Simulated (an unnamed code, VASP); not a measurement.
**Two plane-wave programs on HC12**

Contents of INCAR:

```
SYSTEM = HC12
ALGO     = Normal         ! electronic algorithm
DIPOL    = 0.5 0.5 0.289
EDIFF    = 1E-6           ! SCF threshold, eV
ENCUT    = 520            ! plane-wave cutoff, eV
GGA      = PE             ! functional
IDIPOL   = 3            
ISIF     = 2              ! what is computed and relaxed
ISMEAR   = 0              ! smearing method
LASPH    = .True.         ! aspherical terms in the spheres
LCHARG   = .True.         ! write CHGCAR
LDIPOL   = .True.       
LELF     = .True.         ! ELF
LREAL    = Auto         
LVACPOTAV= .True.       
LVHAR    = .True.       
LWAVE    = .False.        ! write WAVECAR
NBANDS   = 68             ! bands
NELM     = 100            ! most SCF steps
PREC     = Accurate       ! precision mode
SIGMA    = 0.05           ! smearing width, eV
```

File KPOINTS:

```
k-points
0
Gamma
  5 5 1
  0 0 0
```

POSCAR

```
HC12
1.0
    5.0509324483      0.0000000000      0.0000000000
    0.0000000000      5.0509324483      0.0000000000
    0.0000000000      0.0000000000     22.3754933530
C H
24 2
Direct
    0.0000000000      0.2500000000      0.1787670080
    0.0000000000      0.7500000000      0.1787670080
    0.5000000000      0.2500000000      0.1787670080
    0.5000000000      0.7500000000      0.1787670080
    0.0000000000      0.0000000000      0.2186716990
    0.0000000000      0.5000000000      0.2186716990
    0.5000000000      0.0000000000      0.2186716990
    0.5000000000      0.5000000000      0.2186716990
    0.2500000000      0.0000000000      0.2585763899
    0.2500000000      0.5000000000      0.2585763899
    0.7500000000      0.0000000000      0.2585763899
    0.7500000000      0.5000000000      0.2585763899
    0.2500000000      0.2500000000      0.2976014419
    0.2500000000      0.7500000000      0.2976014419
    0.7500000000      0.2500000000      0.2976014419
    0.7500000000      0.7500000000      0.2976014419
    0.0000000000      0.2500000000      0.3394883053
    0.0000000000      0.7500000000      0.3394883053
    0.5000000000      0.2500000000      0.3394883053
    0.5000000000      0.7500000000      0.3394883053
    0.0000000000      0.0000000000      0.3743154719
    0.0000000000      0.5000000000      0.3743154719
    0.5000000000      0.0000000000      0.3743154719
    0.5000000000      0.5000000000      0.3743154719
    0.7376721994      0.3750000000      0.4230294816
    1.2623278006      0.3750000000      0.4230294816
```

Input for the unnamed code:

```yaml
crystal:
  lattice:
    - [5.0509324483, 0.0, 0.0]
    - [0.0, 5.0509324483, 0.0]
    - [0.0, 0.0, 22.375493353]
  atoms:
    - { symbol: C, position: [0.0, 0.25, 0.178767008] }
    - { symbol: C, position: [0.0, 0.75, 0.178767008] }
    - { symbol: C, position: [0.5, 0.25, 0.178767008] }
    - { symbol: C, position: [0.5, 0.75, 0.178767008] }
    - { symbol: C, position: [0.0, 0.0, 0.218671699] }
    - { symbol: C, position: [0.0, 0.5, 0.218671699] }
    - { symbol: C, position: [0.5, 0.0, 0.218671699] }
    - { symbol: C, position: [0.5, 0.5, 0.218671699] }
    - { symbol: C, position: [0.25, 0.0, 0.2585763899] }
    - { symbol: C, position: [0.25, 0.5, 0.2585763899] }
    - { symbol: C, position: [0.75, 0.0, 0.2585763899] }
    - { symbol: C, position: [0.75, 0.5, 0.2585763899] }
    - { symbol: C, position: [0.25, 0.25, 0.2976014419] }
    - { symbol: C, position: [0.25, 0.75, 0.2976014419] }
    - { symbol: C, position: [0.75, 0.25, 0.2976014419] }
    - { symbol: C, position: [0.75, 0.75, 0.2976014419] }
    - { symbol: C, position: [0.0, 0.25, 0.3394883053] }
    - { symbol: C, position: [0.0, 0.75, 0.3394883053] }
    - { symbol: C, position: [0.5, 0.25, 0.3394883053] }
    - { symbol: C, position: [0.5, 0.75, 0.3394883053] }
    - { symbol: C, position: [0.0, 0.0, 0.3743154719] }
    - { symbol: C, position: [0.0, 0.5, 0.3743154719] }
    - { symbol: C, position: [0.5, 0.0, 0.3743154719] }
    - { symbol: C, position: [0.5, 0.5, 0.3743154719] }
    - { symbol: H, position: [0.7376721994, 0.375, 0.4230294816] }
    - { symbol: H, position: [1.2623278006, 0.375, 0.4230294816] }
basis:
  ecutwfc: 420
kpoints:
  mp_grid: { grid: [5, 5, 1] }
hamiltonian:
  xc: pbe
  pseudopotentials: { kind: paw, paw: { folder: soft_1 } }
scf:
  occupations: { method: gaussian, width: 0.05 }
output:
  forces: true
  eigenvalues: true
efield:
  axis: 3
  dipole_correction: true
  ramp_width: 0.04
```

Alike in both runs: task single point; functional PBE; k mesh 5 × 5 × 1; occupations gaussian, width 0.05 eV; no spin polarisation.

```csv
,VASP,unnamed code
version,VASP 6.6.1,unnamed code
potentials or method,"VASP PAW PBE potentials, release 64 (C, H)","scalar-relativistic, plane waves, PAW"
plane-wave cutoff (eV),520,420
valence electrons in the cell,98,98
```

```tsv
	VASP	unnamed code	unnamed code less VASP
gap on the k mesh at the Fermi level (eV)	none	none	-
rms of the force components (eV/Å)	1.060	1.061	+0.0008
work function, face that differs most (eV)	7.57	7.57	+0.001
```

Atom by atom the forces differ by 0.012 eV/Å (rms over components). A gap of «none» marks a metal or a gap that the smearing closes.

Run times:

- unnamed code: 42 s of wall time on 2 threads of an Arm Neoverse N1, started by `dft run input.yaml --threads 2 --pin off --max-ram 6144MiB --backend cpu --events-out ev --progress --plain --runs-dir out`.

Each run was timed once on a shared host, so it is rough. A time includes anything else that the run computed. The unnamed code was a development build.
